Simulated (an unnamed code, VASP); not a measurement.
# Two plane-wave programs on Ta4Br

```xyz
5
Lattice="-2.9610 2.9610 2.9610 2.9610 -2.9610 2.9610 2.9610 2.9610 -2.9610" Properties=species:S:1:pos:R:3 pbc="T T T"
Ta    1.4805    1.4805   -1.4805
Ta   -1.4805    1.4805    1.4805
Ta    1.4805    1.4805    1.4805
Ta    1.4805   -1.4805    1.4805
Br    0.0000    0.0000    0.0000
```

Change from the starting cell: species swapped into the NiHg4 type (Im-3m, No. 229).

Alike in both runs: functional PBE; k mesh 10 × 10 × 10; occupations gaussian, width 0.1 eV; no spin polarisation.

The unnamed code relaxed the structure, and its values are those at the end. VASP's run is a single point on that final structure, the one shown.

|  | VASP | unnamed code |
| --- | --- | --- |
| version | VASP 6.6.1 | unnamed code |
| potentials or method | VASP PAW PBE potentials, release 64 (Ta_pv, Br) | scalar-relativistic, plane waves, PAW |
| plane-wave cutoff (eV) | 520 | 420 |
| valence electrons in the cell | 51 | 59 |

The unnamed code gave:

* gap on the k mesh at the Fermi level (eV): none
* pressure (GPa): 0.0

Question: What did VASP give for the same quantities?

Answer: gap on the k mesh at the Fermi level (eV): none; pressure (GPa): 0.1.

A gap of «none» marks a metal or a gap that the smearing closes. VASP's potentials hold 51 valence electrons a cell and the unnamed code's 59, so a difference there can come from the potentials and not from the codes.

Spin-orbit coupling is off throughout.

Time and hardware:

- unnamed code: 34 s of wall time on 1 thread of an Arm Neoverse V2, started by `dft run input.yaml --threads 1 --pin off --max-ram 2560MiB --backend cpu --events-out ev --progress --plain --runs-dir out`.

Each time is that of a single run on a shared host, so it is rough. The unnamed code's time covers its whole relaxation, of 4 steps. The unnamed code was a development build.
